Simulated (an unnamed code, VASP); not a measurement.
# One calculation of Zr2Si4GePd, two programs

```
Zr Si Ge Pd
1.0
     0.00000    5.30129    5.30129
     5.30129    0.00000    5.30129
     5.30129    5.30129    0.00000
Zr Si Ge Pd
2 4 1 1
Direct
  0.75000 0.75000 0.75000
  0.25000 0.25000 0.25000
  0.88224 0.88224 0.88224
  0.88224 0.88224 0.35329
  0.88224 0.35329 0.88224
  0.35329 0.88224 0.88224
  0.50000 0.50000 0.50000
  0.00000 0.00000 0.00000
```

Alike in both runs: functional PBE; k mesh 4 × 4 × 4; occupations gaussian, width 0.2 eV; no spin polarisation.

The unnamed code relaxed the structure, and its values are those at the end. VASP's run is a single point on that final structure, the one shown.

```csv
,VASP,unnamed code
version,VASP 6.6.1,unnamed code
potentials or method,"VASP PAW PBE potentials, release 64 (Zr_sv, Si, Ge_d, Pd)","scalar-relativistic, plane waves, PAW"
plane-wave cutoff (eV),500,420
valence electrons in the cell,64,72
```

VASP gave:

- gap on the k mesh at the Fermi level (eV): none
- pressure (GPa): 0.0
- rms of the force components (eV/Å): 0.022

Task: Estimate the unnamed code's values.

Result: gap on the k mesh at the Fermi level (eV): none; pressure (GPa): 0.0; rms of the force components (eV/Å): 0.026.

A gap of «none» marks a metal or a gap that the smearing closes. With one functional, cell and mesh, what is left measures potentials, basis and numerics. VASP's potentials hold 64 valence electrons a cell and the unnamed code's 72, so a difference there can come from the potentials and not from the codes.

Run times:

- unnamed code: 61 s of wall time on 1 thread of an Intel Xeon Platinum 8488C (Sapphire Rapids), started by `dft run input.yaml --threads 1 --pin off --max-ram 2560MiB --backend cpu --events-out ev --progress --plain --runs-dir out`.

Each time is that of a single run on a host shared with other jobs, which can slow it. The unnamed code's time covers its whole relaxation, of 12 steps. The unnamed code was a development build.
